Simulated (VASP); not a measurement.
# AlNi (Pm-3m) in VASP: single point with r2SCAN

Aim: the single point of AlNi with r2SCAN.

Everything below comes from runs of VASP 6.6.1. Logs are shortened: lines on timing, memory, paths and dates and some standing lists are left out, and cuts for length are marked.

### Step 1. The cell of the first run

The structure is cubic, space group Pm-3m (No. 221). Conventional cell: a = 2.925 Å, b = 2.925 Å, c = 2.925 Å, α = 90.00°, β = 90.00°, γ = 90.00°. Within 3.3 Å of Al (site symmetry m-3m) lie 8 Ni at 2.53 Å and 6 Al at 2.93 Å. Within 3.3 Å of Ni (site symmetry m-3m) lie 8 Al at 2.53 Å and 6 Ni at 2.93 Å.

### Step 2. Single point, r2SCAN

POSCAR

```
AlNi
1.0
    2.9254900000      0.0000000000      0.0000000000
    0.0000000000      2.9254900000      0.0000000000
    0.0000000000      0.0000000000      2.9254900000
Al Ni
1 1
Direct
    0.0000000000      0.0000000000      0.0000000000
    0.5000000000      0.5000000000      0.5000000000
```

INCAR.step1

```
PREC = Accurate
ENCUT = 660
ISMEAR = 0
SIGMA = 0.0102
LREAL = False
LASPH = True
NELM = 120
NBANDS = 14
GGA = PE
ALGO = Normal
EDIFF = 1E-5
LWAVE = True
LCHARG = False
GGA_COMPAT = False
```

INCAR.step2

```
PREC = Accurate
ENCUT = 660
EDIFF = 1E-6
ISMEAR = 0
SIGMA = 0.0102
LREAL = False
LASPH = True
NELM = 120
ALGO = Normal
ISIF = 2
LWAVE = False
LCHARG = True
METAGGA = R2SCAN
LMIXTAU = True
LELF = True
LVHAR = True
NBANDS = 14
ISTART = 1
GGA_COMPAT = False
```

KPOINTS

```
regular mesh
0
Gamma
  9 9 9
```

Potentials or basis: VASP PAW PBE potentials, release 64 (Al, Ni).

Command:

```console
> cat potpaw_PBE.64/Al/POTCAR potpaw_PBE.64/Ni/POTCAR > POTCAR
> cp INCAR.step1 INCAR
> mpirun -np 1 vasp_std > vasp.out
> cp INCAR.step2 INCAR
> mpirun -np 1 vasp_std > vasp.out
```

OUTCAR:

```text
PREC = Accurate
   ENCUT = 660
   EDIFF = 1E-6
   ISMEAR = 0
   LREAL = False
   LASPH = True
   NELM = 120
   ISIF = 2
   METAGGA = R2SCAN
   ISTART = 1

 ion  position               nearest neighbor table
   1  0.000  0.000  0.000-   2 2.53   2 2.53   2 2.53   2 2.53   2 2.53   2 2.53   2 2.53   2 2.53

   2  0.500  0.500  0.500-   1 2.53   1 2.53   1 2.53   1 2.53   1 2.53   1 2.53   1 2.53   1 2.53

  LATTYP: Found a simple cubic cell.
 ALAT       =     2.9254900000

  Lattice vectors:

 A1 = (   2.9254900000,   0.0000000000,   0.0000000000)
 A2 = (   0.0000000000,   2.9254900000,   0.0000000000)
 A3 = (   0.0000000000,   0.0000000000,   2.9254900000)

Analysis of symmetry for initial positions (statically):
=====================================================================
 Subroutine PRICEL returns:
 Original cell was already a primitive cell.

 Routine SETGRP: Setting up the symmetry group for a
 simple cubic supercell.

 Subroutine GETGRP returns: Found 48 space group operations
 (whereof 48 operations were pure point group operations)
 out of a pool of 48 trial point group operations.

The static configuration has the point symmetry O_h .

Analysis of symmetry for dynamics (positions and initial velocities):
=====================================================================
 Subroutine PRICEL returns:
 Original cell was already a primitive cell.

 Routine SETGRP: Setting up the symmetry group for a
 simple cubic supercell.

 Subroutine GETGRP returns: Found 48 space group operations
 (whereof 48 operations were pure point group operations)
 out of a pool of 48 trial point group operations.

The dynamic configuration has the point symmetry O_h .

 Subroutine INISYM returns: Found 48 space group operations
 (whereof 48 operations are pure point group operations),
 and found     1 'primitive' translations

----------------------------------------------------------------------------------------

                                     Primitive cell

  volume of cell :      25.0378

  direct lattice vectors                    reciprocal lattice vectors
     2.925490000  0.000000000  0.000000000     0.341823079  0.000000000  0.000000000
     0.000000000  2.925490000  0.000000000     0.000000000  0.341823079  0.000000000
     0.000000000  0.000000000  2.925490000     0.000000000  0.000000000  0.341823079

  length of vectors
     2.925490000  2.925490000  2.925490000     0.341823079  0.341823079  0.341823079

  position of ions in fractional coordinates (direct lattice)
     0.000000000  0.000000000  0.000000000
     0.500000000  0.500000000  0.500000000

  ion indices of the primitive-cell ions
   primitive index   ion index
                 1           1
                 2           2

----------------------------------------------------------------------------------------

 KPOINTS: regular mesh

Automatic generation of k-mesh.
 Grid dimensions read from file:
 generate k-points for:    9    9    9

 Generating k-lattice:

  Cartesian coordinates                     Fractional coordinates (reciprocal lattice)
     0.037980342  0.000000000  0.000000000     0.111111111  0.000000000  0.000000000
     0.000000000  0.037980342  0.000000000     0.000000000  0.111111111  0.000000000
     0.000000000  0.000000000  0.037980342     0.000000000  0.000000000  0.111111111

  Length of vectors
     0.037980342  0.037980342  0.037980342

  Shift w.r.t. Gamma in fractional coordinates (k-lattice)
     0.000000000  0.000000000  0.000000000

 Subroutine IBZKPT returns following result:
 ===========================================

 Found     35 irreducible k-points:

 Following reciprocal coordinates:
            Coordinates               Weight
  0.000000  0.000000  0.000000      1.000000
  0.111111  0.000000  0.000000      6.000000
  0.222222  0.000000  0.000000      6.000000
  0.333333  0.000000  0.000000      6.000000
  0.444444  0.000000  0.000000      6.000000
  0.111111  0.111111  0.000000     12.000000
[... 16 lines left out ...]
  0.333333  0.333333  0.111111     24.000000
  0.444444  0.333333  0.111111     48.000000
 [... further k-points ...]
   k-points           NKPTS =     35   k-points in BZ     NKDIM =     35   number of bands    NBANDS=     14
   number of dos      NEDOS =    301   number of ions     NIONS =      2
   total plane-waves  NPLWV =  21952
   dimension x,y,z NGX =    28 NGY =   28 NGZ =   28
   dimension x,y,z NGXF=    56 NGYF=   56 NGZF=   56
   ions per type =               1   1
   NGX,Y,Z   is equivalent  to a cutoff of  15.91, 15.91, 15.91 a.u.
   NGXF,Y,Z  is equivalent  to a cutoff of  31.82, 31.82, 31.82 a.u.
 SYSTEM =  unknown system
   PREC   = accura    normal or accurate (medium, high low for compatibility)
   ISTART =      1    job   : 0-new  1-cont  2-samecut
   ICHARG =      0    charge: 1-file 2-atom 10-const
   ISPIN  =      1    spin polarized calculation?
   LNONCOLLINEAR =      F non collinear calculations
   LSORBIT =      F    spin-orbit coupling
   LASPH  =      T    aspherical Exc in radial PAW
   ENCUT  =  660.0 eV  48.51 Ry    6.96 a.u.   6.13  6.13  6.13*2*pi/ulx,y,z
   NELM   =    120;   NELMIN=  2; NELMDL=  0     # of ELM steps
   EDIFF  = 0.1E-05   stopping-criterion for ELM
   LREAL  =      F    real-space projection
[... 7 lines left out ...]
   TEBEG  =    0.0;   TEEND  =   0.0 temperature during run
   PSTRESS=    0.0 pullay stress
   NELECT =      13.0000    total number of electrons
   NUPDOWN=      -1.0000    fix difference up-down
   EMIN   =  10.00;   EMAX   =-10.00  energy-range for DOS
   EFERMI =   0.00;   METHOD = LEGACY
   ISMEAR =     0;   SIGMA  =   0.01  broadening in eV -4-tet -1-fermi 0-gaus
   EFERMI_NEDOS =   21; number of points for ismear=-14 and -15
   IALGO  =     38    algorithm
   IMIX   =      4    mixing-type and parameters
     AMIX     =   0.40;   BMIX     =  1.00
     AMIX_MAG =   1.60;   BMIX_MAG =  1.00
  volume/ion in A,a.u.               =      12.52        84.48
  Fermi-wavevector in a.u.,A,eV,Ry     =   1.315802  2.486506 23.556255  1.731336
  Thomas-Fermi vector in A             =   2.445959
   LORBIT       =      0    0 simple, 1 ext, 2 COOP (PROOUT), +10 PAW based schemes
   METAGGA = R2SCAN    functional components
   LHFCALC =     F    Hartree Fock is set to
   AEXX    =    0.0000 exact exchange contribution
   IVDW    =     0    specifies the selected vdW correction
   LEPSILON=     F    determine dielectric tensor
   LRPA    =     F    only Hartree local field effects (RPA)
 non-spin polarized calculation
 Gauss-broadening in eV      SIGMA  =   0.01
  energy-cutoff  :      660.00
  volume of cell :       25.04
 maximum number of plane-waves:       977
 NGX is ok and might be reduce to    28

 number of electron      12.9999994 magnetization

 Free energy of the ion-electron system (eV)
  ---------------------------------------------------
  ext. energy  EPLUGINS =         0.00000000
  ---------------------------------------------------
  free energy    TOTEN  =       -20.01164911 eV

  energy without entropy =      -20.01162531  energy(sigma->0) =      -20.01163721

 E-fermi :   9.3362     XC(G=0): -12.7755

 val. band max:        9.2397798614   @ k =   0.3333   0.1111   0.0000
 cond. band min:       9.3509072049   @ k =   0.3333   0.1111   0.1111
 fundamental gap:      0.1111273435
 Fermi energy:         9.3362165608

 k-point     1 :       0.0000    0.0000    0.0000
  band No.  band energies     occupation
      1      -2.0781      2.00000
      2       6.1659      2.00000
      3       6.1659      2.00000
      4       7.7764      2.00000
      5       7.7764      2.00000
      6       7.7764      2.00000
      7      14.9871      0.00000
      8      14.9871      0.00000
      9      14.9871      0.00000
     10      17.5352      0.00000
     11      17.5352      0.00000
     12      23.4864      0.00000
     13      30.7730      0.00000
     14      30.7730      0.00000

 k-point     2 :       0.1111    0.0000    0.0000
  band No.  band energies     occupation
      1      -1.8463      2.00000
      2       6.1345      2.00000
      3       6.2185      2.00000
      4       7.6843      2.00000
      5       7.6843      2.00000
      6       7.7861      2.00000
      7      13.0277      0.00000
      8      15.2871      0.00000
      9      15.2871      0.00000
     10      17.5649      0.00000
     11      19.2566      0.00000
     12      24.3182      0.00000
     13      28.7072      0.00000
     14      28.7072      0.00000

 k-point     3 :       0.2222    0.0000    0.0000
  band No.  band energies     occupation
      1      -1.1586      2.00000
      2       5.8765      2.00000
      3       6.3550      2.00000
      4       7.4681      2.00000
      5       7.4681      2.00000
      6       7.8108      2.00000
      7      10.6118      0.00000
      8      16.1312      0.00000
      9      16.1312      0.00000
     10      17.6503      0.00000
     11      20.9649      0.00000
     12      25.9170      0.00000
     13      25.9170      0.00000
     14      26.9003      0.00000
[... 324 lines left out ...]
 k-point    23 :       0.3333    0.3333    0.1111
  band No.  band energies     occupation
      1       2.0059      2.00000
      2       5.6244      2.00000
      3       6.1475      2.00000
      4       6.9992      2.00000
      5       7.3386      2.00000
      6       7.4189      2.00000
      7       9.4806      0.00000
      8      11.6081      0.00000
      9      15.5988      0.00000
     10      17.3172      0.00000
     11      22.3810      0.00000
     12      22.8365      0.00000
     13      24.3842      0.00000
     14      29.4294      0.00000

 k-point    24 :       0.4444    0.3333    0.1111
  band No.  band energies     occupation
      1       3.1934      2.00000
      2       4.8328      2.00000
      3       6.3045      2.00000
      4       6.8804      2.00000
      5       7.4179      2.00000
      6       7.5457      2.00000
      7       8.7455      2.00000
      8      12.1728      0.00000
      9      13.6661      0.00000
     10      18.5754      0.00000
     11      20.6000      0.00000
     12      23.4417      0.00000
     13      25.5334      0.00000
     14      27.4104      0.00000

 [... further k-points ...]

------------------------ aborting loop because EDIFF is reached ----------------------------------------

  FORCE on cell =-STRESS in cart. coord.  units (eV):
  Direction    XX          YY          ZZ          XY          YZ          ZX
  --------------------------------------------------------------------------------------
  -------------------------------------------------------------------------------------
  Total       -1.6048470     -1.6048470     -1.6048470      0.0000000     -0.0000000      0.0000000
  in kB     -102.6947770   -102.6947770   -102.6947770      0.0000000     -0.0000000      0.0000000
  external PRESSURE =    -102.6947770 kB  Pullay stress =       0.0000000 kB

 VOLUME and BASIS-vectors are now :
 -----------------------------------------------------------------------------
  energy-cutoff  :      660.00
  volume of cell :       25.04
      direct lattice vectors                 reciprocal lattice vectors
     2.925490000  0.000000000  0.000000000     0.341823079  0.000000000  0.000000000
     0.000000000  2.925490000  0.000000000     0.000000000  0.341823079  0.000000000
     0.000000000  0.000000000  2.925490000     0.000000000  0.000000000  0.341823079

 POSITION                                       TOTAL-FORCE (eV/Angst)
 -----------------------------------------------------------------------------------
      0.00000      0.00000      0.00000         0.000000      0.000000      0.000000
      1.46274      1.46274      1.46274         0.000000      0.000000      0.000000
 -----------------------------------------------------------------------------------
    total drift:                                0.000000      0.000000      0.000000

  FREE ENERGIE OF THE ION-ELECTRON SYSTEM (eV)
  ---------------------------------------------------
  free  energy   TOTEN  =       -20.0116491116 eV

  energy  without entropy=      -20.0116253086  energy(sigma->0) =      -20.01163721
```

Run time: 68 s. Hardware: 1 thread of Intel Xeon 8481C, shared host; peak memory 0.17 GiB.

Results:

```yaml
Free_energy: -20.0116 eV
Pressure: -10.3 GPa
Band_gap_on_the_k_mesh: zero (an odd number of electrons rules out a gap without spin polarisation)
```

Levels at points of the mesh, in eV from the Fermi level:
```csv
k point,band 3,band 4,band 5,band 6,band 7,band 8,band 9,band 10
"(0.00, 0.00, 0.00)",-3.17,-1.56,-1.56,-1.56,5.65,5.65,5.65,8.20
```

Caveat: the cell stands under tension; the PAW data sets were made with another functional, which shifts forces and pressure a little.

The gap in the log of VASP goes by the Fermi energy; the results here count the filled bands.